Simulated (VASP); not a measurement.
BaTiO3: single point with PBE

BaTiO3:

```
Ba Ti O
1.0
     3.96341    0.00000    0.00000
     0.00000    2.85775    2.87421
     0.00000   -2.85775    2.87421
Ba Ti O
1 1 3
Direct
  0.00000 0.00841 0.00841
  0.50000 0.52396 0.52396
  0.00000 0.49039 0.49039
  0.50000 0.49397 0.98015
  0.50000 0.98015 0.49397
```

| Item | Value |
| --- | --- |
| Program | VASP 6.6.1 |
| Task | single point |
| Functional | PBE |
| Potentials or basis | VASP PAW PBE potentials, release 64 (Ba_sv, Ti_sv, O) |
| Cutoff | 520 eV |
| k mesh | 6 × 6 × 6 |
| Occupations | gaussian, width 0.01 eV |
| Spin | no spin polarisation |

The pressure is 4.9 GPa. The largest force is 0.155 eV/Å. The band gap on the k mesh is 2.25 eV (least direct gap 2.70 eV).

Forces on the atoms (eV/Å):
```
Ba   0.000  0.000 -0.021
Ti   0.000  0.000 -0.134
O    0.000  0.000 -0.034
O    0.000 -0.123  0.094
O    0.000  0.123  0.094
```

Stress tensor (GPa, compression positive):
```
4.81 0.00 0.00
0.00 5.03 0.00
0.00 0.00 4.84
```

Levels at points of the mesh, in eV from the valence-band top:
```
           k point  band 17  band 18  band 19  band 20  band 21  band 22  band 23  band 24
(0.00, 0.00, 0.00)    -1.13    -0.58    -0.54    -0.46     2.25     2.48     2.55     4.38
(0.50, 0.00, 0.00)    -1.68    -1.54    -1.23    -1.09     2.65     3.67     3.87     4.36
(0.00, 0.50, 0.00)    -1.85    -1.69    -0.98    -0.80     2.47     3.73     3.75     4.37
(0.50, 0.50, 0.00)    -1.70    -0.96    -0.93    -0.08     3.78     3.80     4.13     4.81
(0.00, 0.50, 0.50)    -1.62    -0.94    -0.86    -0.29     3.73     3.78     4.04     5.13
(0.50, 0.50, 0.50)    -2.40    -0.21    -0.02     0.00     4.25     4.29     4.42     6.40
```

Run time: 49 s on 1 thread of Intel(R) Xeon(R) 6975P-C (Granite Rapids) (shared host), peak memory 0.23 GiB.

Caveat: the cell stands under pressure; spin-orbit coupling is left out, which moves the levels of the heavy elements. A hybrid or GW would open this gap; PBE tends to underestimate it.
